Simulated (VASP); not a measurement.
# MnS (Fm-3m) in VASP: notebook

The runs below take MnS through single point, with r2SCAN.

Everything below comes from runs of VASP 6.6.1. Logs are shortened: lines on timing, memory, paths and dates and some standing lists are left out, and cuts for length are marked.

## Step 1: The cell of the first run

Symmetry: Fm-3m, No. 225, cubic system. The conventional cell has a = 5.209 Å, b = 5.209 Å, c = 5.209 Å, α = 90.00°, β = 90.00°, γ = 90.00°. Within 3.4 Å of Mn (site symmetry m-3m) lie 6 S at 2.60 Å. Within 3.4 Å of S (site symmetry m-3m) lie 6 Mn at 2.60 Å.

## Step 2: Single point, r2SCAN, collinear spin, ferromagnetic start

File POSCAR:

```
MnS
1.0
    0.0000000000      2.6045000000      2.6045000000
    2.6045000000      0.0000000000      2.6045000000
    2.6045000000      2.6045000000      0.0000000000
Mn S
1 1
Direct
    0.0000000000      0.0000000000      0.0000000000
    0.5000000000      0.5000000000      0.5000000000
```

File INCAR.step1:

```
SYSTEM = MnS
  PREC = Accurate
  ENCUT = 520
  ISMEAR = -1
  SIGMA = 0.05
  LREAL = .FALSE.
  LASPH = .TRUE.
  NELM = 150
  ISPIN = 2
  MAGMOM = 4 0
  LMAXMIX = 4
  NBANDS = 20
  GGA = PE
  ALGO = Normal
  EDIFF = 1E-4
  LWAVE = .TRUE.
  LCHARG = .FALSE.
```

File INCAR.step2:

```
SYSTEM = MnS
  PREC = Accurate
  ENCUT = 520
  EDIFF = 1E-6
  ISMEAR = -1
  SIGMA = 0.05
  LREAL = .FALSE.
  LASPH = .TRUE.
  NELM = 150
  ALGO = Normal
  ISIF = 2
  LWAVE = .FALSE.
  LCHARG = .FALSE.
  ISPIN = 2
  MAGMOM = 4 0
  LORBIT = 11
  LMAXMIX = 4
  METAGGA = R2SCAN
  LMIXTAU = .TRUE.
  NBANDS = 20
  ISTART = 1
```

File KPOINTS:

```
Automatic mesh
0
G
  9 9 9
  0 0 0
```

Potentials or basis: VASP PAW PBE potentials, release 64 (Mn_pv, S).

Run with:

```bash
$ cat potpaw_PBE.64/Mn_pv/POTCAR potpaw_PBE.64/S/POTCAR > POTCAR
$ cp INCAR.step1 INCAR
$ mpirun -np 1 vasp_std > vasp.out
$ cp INCAR.step2 INCAR
$ mpirun -np 1 vasp_std > vasp.out
```

OUTCAR:

```text
SYSTEM = MnS
   PREC = Accurate
   ENCUT = 520
   EDIFF = 1E-6
   ISMEAR = -1
   LREAL = .FALSE.
   LASPH = .TRUE.
   NELM = 150
   ISIF = 2
   ISPIN = 2
   LORBIT = 11
   METAGGA = R2SCAN
   ISTART = 1

 ion  position               nearest neighbor table
   1  0.000  0.000  0.000-   2 2.60   2 2.60   2 2.60   2 2.60   2 2.60   2 2.60
   2  0.500  0.500  0.500-   1 2.60   1 2.60   1 2.60   1 2.60   1 2.60   1 2.60

  LATTYP: Found a face centered cubic cell.
 ALAT       =     5.2090000000

  Lattice vectors:

 A1 = (   0.0000000000,   2.6045000000,   2.6045000000)
 A2 = (   2.6045000000,   0.0000000000,   2.6045000000)
 A3 = (   2.6045000000,   2.6045000000,   0.0000000000)

Analysis of symmetry for initial positions (statically):
=====================================================================
 Subroutine PRICEL returns:
 Original cell was already a primitive cell.

 Routine SETGRP: Setting up the symmetry group for a
 face centered cubic supercell.

 Subroutine GETGRP returns: Found 48 space group operations
 (whereof 48 operations were pure point group operations)
 out of a pool of 48 trial point group operations.

The static configuration has the point symmetry O_h .

Analysis of symmetry for dynamics (positions and initial velocities):
=====================================================================
 Subroutine PRICEL returns:
 Original cell was already a primitive cell.

 Routine SETGRP: Setting up the symmetry group for a
 face centered cubic supercell.

 Subroutine GETGRP returns: Found 48 space group operations
 (whereof 48 operations were pure point group operations)
 out of a pool of 48 trial point group operations.

The dynamic configuration has the point symmetry O_h .

Analysis of structural, dynamic, and magnetic symmetry:
=====================================================================
 Subroutine PRICEL returns:
 Original cell was already a primitive cell.

 Routine SETGRP: Setting up the symmetry group for a
 face centered cubic supercell.

 Subroutine GETGRP returns: Found 48 space group operations
 (whereof 48 operations were pure point group operations)
 out of a pool of 48 trial point group operations.

The overall configuration has the point symmetry O_h .

 Subroutine INISYM returns: Found 48 space group operations
 (whereof 48 operations are pure point group operations),
 and found     1 'primitive' translations

----------------------------------------------------------------------------------------

                                     Primitive cell

  volume of cell :      35.3348

  direct lattice vectors                    reciprocal lattice vectors
     0.000000000  2.604500000  2.604500000    -0.191975427  0.191975427  0.191975427
     2.604500000  0.000000000  2.604500000     0.191975427 -0.191975427  0.191975427
     2.604500000  2.604500000  0.000000000     0.191975427  0.191975427 -0.191975427

  length of vectors
     3.683319223  3.683319223  3.683319223     0.332511194  0.332511194  0.332511194

  position of ions in fractional coordinates (direct lattice)
     0.000000000  0.000000000  0.000000000
     0.500000000  0.500000000  0.500000000

  ion indices of the primitive-cell ions
   primitive index   ion index
                 1           1
                 2           2

----------------------------------------------------------------------------------------

 KPOINTS: Automatic mesh

Automatic generation of k-mesh.
 Grid dimensions read from file:
 generate k-points for:    9    9    9

 Generating k-lattice:

  Cartesian coordinates                     Fractional coordinates (reciprocal lattice)
    -0.021330603  0.021330603  0.021330603     0.111111111  0.000000000  0.000000000
     0.021330603 -0.021330603  0.021330603     0.000000000  0.111111111  0.000000000
     0.021330603  0.021330603 -0.021330603     0.000000000  0.000000000  0.111111111

  Length of vectors
     0.036945688  0.036945688  0.036945688

  Shift w.r.t. Gamma in fractional coordinates (k-lattice)
     0.000000000  0.000000000  0.000000000

 Subroutine IBZKPT returns following result:
 ===========================================

 Found     35 irreducible k-points:

 Following reciprocal coordinates:
            Coordinates               Weight
  0.000000  0.000000  0.000000      1.000000
  0.111111  0.000000  0.000000      8.000000
  0.222222  0.000000  0.000000      8.000000
  0.333333  0.000000  0.000000      8.000000
  0.444444  0.000000  0.000000      8.000000
  0.111111  0.111111  0.000000      6.000000
[... 16 lines left out ...]
 -0.333333  0.333333  0.000000     12.000000
  0.444444  0.444444  0.000000      6.000000
 [... further k-points ...]
   k-points           NKPTS =     35   k-points in BZ     NKDIM =     35   number of bands    NBANDS=     20
   number of dos      NEDOS =    301   number of ions     NIONS =      2
   total plane-waves  NPLWV =  21952
   dimension x,y,z NGX =    28 NGY =   28 NGZ =   28
   dimension x,y,z NGXF=    56 NGYF=   56 NGZF=   56
   ions per type =               1   1
   NGX,Y,Z   is equivalent  to a cutoff of  12.64, 12.64, 12.64 a.u.
   NGXF,Y,Z  is equivalent  to a cutoff of  25.28, 25.28, 25.28 a.u.
 SYSTEM =  MnS
   PREC   = accura    normal or accurate (medium, high low for compatibility)
   ISTART =      1    job   : 0-new  1-cont  2-samecut
   ICHARG =      0    charge: 1-file 2-atom 10-const
   ISPIN  =      2    spin polarized calculation?
   LNONCOLLINEAR =      F non collinear calculations
   LSORBIT =      F    spin-orbit coupling
   LASPH  =      T    aspherical Exc in radial PAW
   ENCUT  =  520.0 eV  38.22 Ry    6.18 a.u.   6.85  6.85  6.85*2*pi/ulx,y,z
   NELM   =    150;   NELMIN=  2; NELMDL=  0     # of ELM steps
   EDIFF  = 0.1E-05   stopping-criterion for ELM
   LREAL  =      F    real-space projection
   EDIFFG = 0.1E-04   stopping-criterion for IOM
   NSW    =      0    number of steps for IOM
   IBRION =     -1    ionic relax: 0-MD 1-quasi-New 2-CG
   NFREE  =      0    steps in history (QN), initial steepest desc. (CG)
   ISIF   =      2    stress and relaxation
   ISYM   =      2    0-nonsym 1-usesym 2-fastsym
   POTIM  = 0.5000    time-step for ionic-motion
   TEBEG  =    0.0;   TEEND  =   0.0 temperature during run
   PSTRESS=    0.0 pullay stress
   NELECT =      19.0000    total number of electrons
   NUPDOWN=      -1.0000    fix difference up-down
   EMIN   =  10.00;   EMAX   =-10.00  energy-range for DOS
   EFERMI =   0.00;   METHOD = LEGACY
   ISMEAR =    -1;   SIGMA  =   0.05  broadening in eV -4-tet -1-fermi 0-gaus
   EFERMI_NEDOS =   21; number of points for ismear=-14 and -15
   IALGO  =     38    algorithm
   IMIX   =      4    mixing-type and parameters
     AMIX     =   0.40;   BMIX     =  1.00
     AMIX_MAG =   1.60;   BMIX_MAG =  1.00
  volume/ion in A,a.u.               =      17.67       119.23
  Fermi-wavevector in a.u.,A,eV,Ry     =   1.331246  2.515690 24.112464  1.772216
  Thomas-Fermi vector in A             =   2.460272
   LORBIT       =     11    0 simple, 1 ext, 2 COOP (PROOUT), +10 PAW based schemes
   METAGGA = R2SCAN    functional components
   LHFCALC =     F    Hartree Fock is set to
   AEXX    =    0.0000 exact exchange contribution
   IVDW    =     0    specifies the selected vdW correction
   LEPSILON=     F    determine dielectric tensor
   LRPA    =     F    only Hartree local field effects (RPA)
 spin polarized calculation
  energy-cutoff  :      520.00
  volume of cell :       35.33
 maximum number of plane-waves:       963
   NGX = 13   NGY = 13   NGZ = 13

 number of electron      18.9999989 magnetization       4.9784639

 Free energy of the ion-electron system (eV)
  ---------------------------------------------------
  ext. energy  EPLUGINS =         0.00000000
  ---------------------------------------------------
  free energy    TOTEN  =       -24.87666160 eV

  energy without entropy =      -24.87460952  energy(sigma->0) =      -24.87563556

 E-fermi :   6.6918     XC(G=0): -11.2148

 val. band max:        6.6139964533   @ k =   0.4444   0.0000   0.0000
 cond. band min:       6.7671493978   @ k =   0.3333   0.3333   0.0000
 fundamental gap:      0.1531529445
 Fermi energy:         6.6918139929

 spin component 1

 k-point     1 :       0.0000    0.0000    0.0000
  band No.  band energies     occupation
      1     -46.6193      1.00000
      2     -46.6193      1.00000
      3     -46.6192      1.00000
      4      -8.6027      1.00000
      5       2.5898      1.00000
      6       2.5898      1.00000
[... 12 lines left out ...]
     19      18.7668      0.00000
     20      19.3274      0.00000

 k-point     2 :       0.1111    0.0000    0.0000
  band No.  band energies     occupation
      1     -46.6202      1.00000
      2     -46.6194      1.00000
      3     -46.6193      1.00000
      4      -8.4753      1.00000
      5       2.3734      1.00000
      6       2.3734      1.00000
[... 12 lines left out ...]
     19      18.4833      0.00000
     20      19.8378      0.00000
[... 465 lines left out ...]
      3     -46.6212      1.00000
      4      -7.0651      1.00000
      5       0.3229      1.00000
      6       0.9336      1.00000
[... 12 lines left out ...]
     19      23.8478      0.00000
     20      25.0779      0.00000

 k-point    24 :       0.4444    0.4444    0.0000
  band No.  band energies     occupation
      1     -46.6260      1.00000
      2     -46.6222      1.00000
      3     -46.6221      1.00000
      4      -7.1688      1.00000
      5       0.4308      1.00000
      6       2.1504      1.00000
[... 12 lines left out ...]
     19      21.8819      0.00000
     20      21.8819      0.00000

 [... further k-points ...]

 spin component 2

 k-point     1 :       0.0000    0.0000    0.0000
  band No.  band energies     occupation
      1     -40.3667      1.00000
      2     -40.3667      1.00000
      3     -40.3666      1.00000
      4      -8.2443      1.00000
      5       4.9293      1.00000
      6       4.9293      1.00000
[... 12 lines left out ...]
     19      20.2035      0.00000
     20      21.6587      0.00000

 k-point     2 :       0.1111    0.0000    0.0000
  band No.  band energies     occupation
      1     -40.3681      1.00000
      2     -40.3669      1.00000
      3     -40.3668      1.00000
      4      -8.1190      1.00000
      5       4.0801      1.00000
      6       4.6179      1.00000
[... 12 lines left out ...]
     19      19.3966      0.00000
     20      21.8264      0.00000
[... 465 lines left out ...]
      3     -40.3695      1.00000
      4      -6.7004      1.00000
      5       1.2602      1.00000
      6       1.6292      1.00000
[... 12 lines left out ...]
     19      25.3206      0.00000
     20      26.5699      0.00000

 k-point    24 :       0.4444    0.4444    0.0000
  band No.  band energies     occupation
      1     -40.3770      1.00000
      2     -40.3711      1.00000
      3     -40.3710      1.00000
      4      -6.7670      1.00000
      5       0.9085      1.00000
      6       3.3528      1.00000
[... 12 lines left out ...]
     19      22.6580      0.00000
     20      22.6580      0.00000

 [... further k-points ...]

------------------------ aborting loop because EDIFF is reached ----------------------------------------

  FORCE on cell =-STRESS in cart. coord.  units (eV):
  Direction    XX          YY          ZZ          XY          YZ          ZX
  --------------------------------------------------------------------------------------
  -------------------------------------------------------------------------------------
  Total        0.0980357      0.0980357      0.0980357      0.0000000      0.0000000     -0.0000000
  in kB        4.4452064      4.4452064      4.4452064      0.0000000      0.0000000     -0.0000000
  external PRESSURE =       4.4452064 kB  Pullay stress =       0.0000000 kB

 VOLUME and BASIS-vectors are now :
 -----------------------------------------------------------------------------
  energy-cutoff  :      520.00
  volume of cell :       35.33
      direct lattice vectors                 reciprocal lattice vectors
     0.000000000  2.604500000  2.604500000    -0.191975427  0.191975427  0.191975427
     2.604500000  0.000000000  2.604500000     0.191975427 -0.191975427  0.191975427
     2.604500000  2.604500000  0.000000000     0.191975427  0.191975427 -0.191975427

 POSITION                                       TOTAL-FORCE (eV/Angst)
 -----------------------------------------------------------------------------------
      0.00000      0.00000      0.00000        -0.000000     -0.000000      0.000000
      2.60450      2.60450      2.60450         0.000000      0.000000     -0.000000
 -----------------------------------------------------------------------------------
    total drift:                               -0.000000      0.000000      0.000000

  FREE ENERGIE OF THE ION-ELECTRON SYSTEM (eV)
  ---------------------------------------------------
  free  energy   TOTEN  =       -24.8766616020 eV

  energy  without entropy=      -24.8746095234  energy(sigma->0) =      -24.87563556

 total charge

# of ion       s       p       d       tot
------------------------------------------
    1        0.219   6.161   4.898  11.278
    2        1.310   2.479   0.000   3.789
--------------------------------------------------
tot          1.529   8.640   4.898  15.068

 magnetization (x)

# of ion       s       p       d       tot
------------------------------------------
    1        0.051   0.037   4.407   4.495
    2        0.030   0.108   0.000   0.138
--------------------------------------------------
tot          0.080   0.146   4.407   4.633
```

Wall time 3.2 min (1 thread of Oxide Virtual Turin-like, shared host); peak memory 0.17 GiB.

What came out:

| Property | Result |
| --- | --- |
| Free energy | -24.8767 eV |
| Pressure | 0.4 GPa |
| Band gap on the k mesh | zero (filled and empty bands overlap) |
| Net moment | 4.98 μB per cell |
| Site moments | Mn +4.50; S +0.14 μB |
| Valence electrons inside the program's atomic spheres | Mn 11.28; S 3.79 |

Levels at points of the mesh, in eV from the Fermi level:
Spin up:
```
           k point  band 8  band 9  band 10  band 11  band 12  band 13  band 14  band 15  band 16  band 17
(0.00, 0.00, 0.00)   -4.03   -4.03    -2.10    -2.10    -2.10     2.05     8.77     8.77     8.77    11.05
```
Spin down:
| k point | band 3 | band 4 | band 5 | band 6 | band 7 | band 8 | band 9 | band 10 | band 11 | band 12 |
| --- | --- | --- | --- | --- | --- | --- | --- | --- | --- | --- |
| (0.00, 0.00, 0.00) | -47.06 | -14.94 | -1.76 | -1.76 | -1.76 | 1.06 | 1.06 | 1.06 | 1.07 | 1.07 |

Caveat: the PAW data sets were made with another functional, which shifts forces and pressure a little; a cell with one magnetic atom can't hold antiferromagnetic order, which such compounds often take; semilocal functionals often make such compounds metallic where correlation or magnetic order opens a gap, which also shifts bond lengths. With open d or f shells a metallic result of r2SCAN can be an artefact of self-interaction; +U or a hybrid may open a gap.

## Step 3: Single point, r2SCAN, collinear spin, ferromagnetic start

This run uses another cell than the first one, of 18.02 Å³/atom.

File POSCAR:

```
MnS
1.0
    0.0000000000      2.6217488470      2.6217488470
    2.6217488470      0.0000000000      2.6217488470
    2.6217488470      2.6217488470      0.0000000000
Mn S
1 1
Direct
    0.0000000000      0.0000000000      0.0000000000
    0.5000000000      0.5000000000      0.5000000000
```

File INCAR.step1:

```
SYSTEM = MnS
ALGO = Normal ; EDIFF = 1E-4
ENCUT = 520 ; GGA = PE
ISMEAR = -1 ; ISPIN = 2
LASPH = .TRUE. ; LCHARG = .FALSE.
LMAXMIX = 4 ; LREAL = .FALSE.
LWAVE = .TRUE. ; MAGMOM = 4 0
NBANDS = 20 ; NELM = 150
PREC = Accurate ; SIGMA = 0.05
```

File INCAR.step2:

```
SYSTEM = MnS
ALGO = Normal ; EDIFF = 1E-6
ENCUT = 520 ; ISIF = 2
ISMEAR = -1 ; ISPIN = 2
ISTART = 1 ; LASPH = .TRUE.
LCHARG = .FALSE. ; LMAXMIX = 4
LMIXTAU = .TRUE. ; LORBIT = 11
LREAL = .FALSE. ; LWAVE = .FALSE.
MAGMOM = 4 0 ; METAGGA = R2SCAN
NBANDS = 20 ; NELM = 150
PREC = Accurate ; SIGMA = 0.05
```

File KPOINTS:

```
k-points
0
G
  9 9 9
  0 0 0
```

Potentials or basis: VASP PAW PBE potentials, release 64 (Mn_pv, S).

Run with:

```bash
$ cat potpaw_PBE.64/Mn_pv/POTCAR potpaw_PBE.64/S/POTCAR > POTCAR
$ cp INCAR.step1 INCAR
$ mpirun -np 1 vasp_std > vasp.out
$ cp INCAR.step2 INCAR
$ mpirun -np 1 vasp_std > vasp.out
```

Wall time 3 min (1 thread of Oxide Virtual Turin-like, shared host); peak memory 0.17 GiB.

Results (log left out):

```yaml
Free_energy: -24.8751 eV
Pressure: -1.1 GPa
Band_gap_on_the_k_mesh: 0.05 eV (least direct gap 1.95 eV)
Net_moment: 4.99 μB per cell
Site_moments: Mn +4.51; S +0.13 μB
Valence_electrons_inside_the_program's_atomic_spheres: Mn 11.26; S 3.78
```

Levels at points of the mesh, in eV from the valence-band top:
Spin up:
```tsv
k point	band 8	band 9	band 10	band 11	band 12	band 13	band 14	band 15	band 16	band 17
(0.00, 0.00, 0.00)	-3.88	-3.88	-1.93	-1.93	-1.93	2.04	8.88	8.88	8.88	11.16
```
Spin down:
```
           k point  band 3  band 4  band 5  band 6  band 7  band 8  band 9  band 10  band 11  band 12
(0.00, 0.00, 0.00)  -46.92  -14.67   -1.60   -1.60   -1.60    1.25    1.25     1.25     1.25     1.25
```

Caveat: the smearing spreads over this small gap; the PAW data sets were made with another functional, which shifts forces and pressure a little; an odd mesh through Γ misses points on the zone boundary, where band edges can lie; a cell with one magnetic atom can't hold antiferromagnetic order, which such compounds often take.

[end of part 1 of 2]

The gap in the log of VASP goes by the Fermi energy; the results here count the filled bands.